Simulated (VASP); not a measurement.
# Ti (P6/mmm) in VASP: vibrations by perturbation theory with PBE

Aim: the vibrations by perturbation theory of Ti with PBE.

All numbers are computed with VASP 6.6.1; they aren't measurements. Logs are shortened: lines on timing, memory, paths and dates and some standing lists are left out, and cuts for length are marked.

## (1) The cell of the first run

The structure is hexagonal, space group P6/mmm (No. 191). The conventional cell has a = 4.579 Å, b = 4.579 Å, c = 2.832 Å, α = 90.00°, β = 90.00°, γ = 120.00°. Within 3.7 Å of Ti (site symmetry 6/mmm) lie 14 Ti at 2.83 to 3.00 Å. Ti (site symmetry -6m2) has 11 Ti at 2.64 to 3.00 Å within 3.5 Å.

This isn't the form of Ti at room conditions, which is hcp.

## (2) Vibrations by perturbation theory, PBE

File INCAR:

```
SYSTEM = Ti
PREC = Accurate
ENCUT = 500
EDIFF = 1E-8
ISMEAR = 0
SIGMA = 0.15
LREAL = .FALSE.
LASPH = .TRUE.
NELM = 120
ALGO = Normal
ISIF = 2
LWAVE = .FALSE.
LCHARG = .FALSE.
GGA = PE
IBRION = 8
NSW = 1
GGA_COMPAT = .FALSE.
```

File KPOINTS:

```
regular mesh
0
G
  12 12 14
  0 0 0
```

File POSCAR:

```
Ti
1.0
    4.5790987804      0.0000000000      0.0000000000
   -2.2895493902      3.9656158702      0.0000000000
    0.0000000000      0.0000000000      2.8317615649
Ti
3
Direct
    0.0000000000      0.0000000000      0.0000000000
    0.3333333333      0.6666666667      0.5000000000
    0.6666666667      0.3333333333      0.5000000000
```

Potentials or basis: VASP PAW PBE potentials, release 64 (Ti_sv).

Launch:

```bash
$ cat potpaw_PBE.64/Ti_sv/POTCAR > POTCAR
$ mpirun -np 1 vasp_std > vasp.out
```

OUTCAR:

```text
SYSTEM = Ti
   PREC = Accurate
   ENCUT = 500
   EDIFF = 1E-8
   ISMEAR = 0
   LREAL = .FALSE.
   LASPH = .TRUE.
   NELM = 120
   ISIF = 2
   GGA = PE
   IBRION = 8
   NSW = 1

 ion  position               nearest neighbor table
   1  0.000  0.000  0.000-
   2  0.333  0.667  0.500-   3 2.64   3 2.64   3 2.64
   3  0.667  0.333  0.500-   2 2.64   2 2.64   2 2.64

  LATTYP: Found a hexagonal cell.
 ALAT       =     4.5790987804
 C/A-ratio  =     0.6184102376

  Lattice vectors:

 A1 = (   4.5790987804,   0.0000000000,   0.0000000000)
 A2 = (  -2.2895493902,   3.9656158702,   0.0000000000)
 A3 = (   0.0000000000,   0.0000000000,   2.8317615649)

Analysis of symmetry for initial positions (statically):
=====================================================================
 Subroutine PRICEL returns:
 Original cell was already a primitive cell.

 Routine SETGRP: Setting up the symmetry group for a
 hexagonal supercell.

 Subroutine GETGRP returns: Found 24 space group operations
 (whereof 24 operations were pure point group operations)
 out of a pool of 24 trial point group operations.

The static configuration has the point symmetry D_6h.

Analysis of symmetry for dynamics (positions and initial velocities):
=====================================================================
 Subroutine PRICEL returns:
 Original cell was already a primitive cell.

 Routine SETGRP: Setting up the symmetry group for a
 hexagonal supercell.

 Subroutine GETGRP returns: Found 24 space group operations
 (whereof 24 operations were pure point group operations)
 out of a pool of 24 trial point group operations.

[... 778 lines left out ...]
    -2.289549390  3.965615870  0.000000000     0.000000000  0.252167641  0.000000000
     0.000000000  0.000000000  2.831761565     0.000000000  0.000000000  0.353137076

 POSITION                                       TOTAL-FORCE (eV/Angst)
 -----------------------------------------------------------------------------------
      0.00000      0.00000      0.00000        -0.000000      0.000000      0.000000
     -0.00000      2.64374      1.41588        -0.000000      0.000000      0.000000
      2.28955      1.32187      1.41588         0.000000      0.000000      0.000000
 -----------------------------------------------------------------------------------
    total drift:                                0.000000      0.000000     -0.000000

  FREE ENERGIE OF THE ION-ELECTRON SYSTEM (eV)
  ---------------------------------------------------
  free  energy   TOTEN  =       -23.5373408844 eV

  energy  without entropy=      -23.5055245890  energy(sigma->0) =      -23.52143274

[... ionic steps 2 to 3 ...]

--------------------------------------- Ionic step        4  -------------------------------------------

------------------------ aborting loop because EDIFF is reached ----------------------------------------
[... 11 lines left out ...]
[... ionic steps 8 to 8 ...]

--------------------------------------- Ionic step        9  -------------------------------------------

 Free energy of the ion-electron system (eV)
  ---------------------------------------------------
  ---------------------------------------------------
  free energy    TOTEN  =        -0.59772590 eV

  energy without entropy =       -0.59772588

------------------------ aborting loop because EDIFF is reached ----------------------------------------

 INTERNAL STRAIN TENSOR  FOR ION    2  DIRECTION 3   (eV/Angst):
 -----------------------------------------------------------------------------
     0.02174  0.00000  0.00000
     0.00000  0.02174  0.00000
     0.00000  0.00000  0.04892

 INTERNAL STRAIN TENSOR FOR ION    3 for displacements in x,y,z  (eV/Angst):
          X           Y           Z          XY          YZ          ZX
  --------------------------------------------------------------------------------
  x    -0.00000     0.00000     0.00000    -0.28254     0.00000     0.00000
  y    -0.28254     0.28254    -0.00000     0.00000     0.00000     0.00000
  z     0.00000     0.00000     0.00000     0.00000     0.00000     0.00000

 SECOND DERIVATIVES (NOT SYMMETRIZED)
 ------------------------------------
               1X          1Y          1Z          2X          2Y          2Z          3X          3Y          3Z
  1X    -2.601587    0.000000    0.000000    1.300794    0.000000    0.000000    1.300794    0.000000    0.000000
  1Y     0.000000   -2.601587    0.000000    0.000000    1.300794    0.000000    0.000000    1.300794    0.000000
  1Z    -0.000000   -0.000000   -5.590904    0.000000    0.000000    2.795452    0.000000    0.000000    2.795452
  2X     1.313623    0.000000    0.000000   -3.791060    0.000000    0.000000    2.477437   -0.000000    0.000000
  2Y     0.000000    1.313623    0.000000    0.000000   -3.791060    0.000000    0.000000    2.477437    0.000000
  2Z     0.000000   -0.000000    2.797772    0.000000    0.000000   -3.016484    0.000000    0.000000    0.218711
  3X     1.313623    0.000000    0.000000    2.477437   -0.000000    0.000000   -3.791060    0.000000    0.000000
  3Y     0.000000    1.313623    0.000000    0.000000    2.477437    0.000000    0.000000   -3.791060    0.000000
  3Z     0.000000   -0.000000    2.797772    0.000000    0.000000    0.218711    0.000000    0.000000   -3.016484

 Eigenvectors and eigenvalues of the dynamical matrix
 ----------------------------------------------------

   1 f  =    6.543655 THz    41.114995 2PiTHz  218.272825 cm-1    27.062369 meV
             X         Y         Z           dx          dy          dz
      0.000000  0.000000  0.000000    -0.000000   -0.000000   -0.816384
     -0.000000  2.643744  1.415881    -0.000000   -0.000000    0.408361
      2.289549  1.321872  1.415881     0.000000    0.000000    0.408361
[... 43 lines left out ...]
   9 f/i=    0.010359 THz     0.065084 2PiTHz    0.345522 cm-1     0.042839 meV
             X         Y         Z           dx          dy          dz
      0.000000  0.000000  0.000000     0.108806   -0.568930   -0.000000
     -0.000000  2.643744  1.415881     0.108273   -0.566142   -0.000000
      2.289549  1.321872  1.415881     0.108273   -0.566142   -0.000000

--------------------------------------------------------------------------------------------------------

 ELASTIC MODULI CONTR FROM IONIC RELAXATION (kBar)
 Direction    XX          YY          ZZ          XY          YZ          ZX
 --------------------------------------------------------------------------------
 XX          -0.7936      0.7936     -0.0000      0.0000      0.0000      0.0000
 YY           0.7936     -0.7936      0.0000     -0.0000      0.0000      0.0000
 ZZ          -0.0000      0.0000     -0.0000      0.0000      0.0000      0.0000
 XY           0.0000     -0.0000      0.0000     -0.7936      0.0000      0.0000
 YZ           0.0000      0.0000      0.0000      0.0000      0.0000      0.0000
 ZX           0.0000      0.0000      0.0000      0.0000      0.0000      0.0000
 --------------------------------------------------------------------------------
```

OSZICAR:

```text
N       E                     dE             d eps       ncg     rms          rms(c)
DAV:   1     0.416447281512E+03    0.41645E+03   -0.18755E+04  6688   0.199E+03
DAV:   2     0.233225567488E+02   -0.39312E+03   -0.38912E+03  6736   0.557E+02
DAV:   3    -0.224896074187E+02   -0.45812E+02   -0.44969E+02 12852   0.161E+02
DAV:   4    -0.265139533732E+02   -0.40243E+01   -0.40017E+01  9928   0.401E+01
[... 130 lines left out ...]
RMM:  22    -0.597725734405E+00   -0.33855E-07   -0.17865E-06 22648   0.938E-04    0.534E-05
RMM:  23    -0.597725778548E+00   -0.44143E-07   -0.19015E-06 23753   0.858E-04    0.605E-05
RMM:  24    -0.597725821991E+00   -0.43443E-07   -0.13887E-06 22489   0.791E-04    0.657E-05
RMM:  25    -0.597725857588E+00   -0.35597E-07   -0.13738E-06 22374   0.736E-04    0.696E-05
RMM:  26    -0.597725899302E+00   -0.41714E-07   -0.10101E-06 21581   0.691E-04    0.710E-05
 Linear response finished
```

stdout:

```text
POSCAR found type information on POSCAR Ti
 POSCAR found :  1 types and       3 ions
 scaLAPACK will be used
 LDA part: xc-table for (Slater+PW92), standard interpolation
 POSCAR, INCAR and KPOINTS ok, starting setup
 FFT: planning ... GRIDC
 FFT: planning ... GRID_SOFT
 FFT: planning ... GRID
 WAVECAR not read
 entering main loop
 Linear response reoptimize wavefunctions to high precision
 Linear response DOF=           4
 Linear response progress:
 first order change of Fermi-energy  -0.26553E-03
 force on displaced ion       1 direction 1 :  -2.602   0.000   0.000
 Linear response progress:
 first order change of Fermi-energy   0.51539E-04
 force on displaced ion       1 direction 3 :   0.000  -0.000  -5.591
 Linear response progress:
 first order change of Fermi-energy   0.58009E-04
 force on displaced ion       2 direction 1 :  -3.791  -0.003   0.000
 Linear response progress:
 first order change of Fermi-energy  -0.69915E-03
 force on displaced ion       2 direction 3 :  -0.000   0.000  -3.016
 Linear response finished
```

Wall time 2 h (1 thread of Oxide Virtual Turin-like, shared host); peak memory 1.1 GiB.

Results:

* Highest phonon frequency at Γ: 218 cm⁻¹

Phonon frequencies in cm⁻¹ (negative: imaginary):
```tsv
q point	frequencies
(0.000, 0.000, 0.000)	0 0 0 136 149 149 189 189 218
```
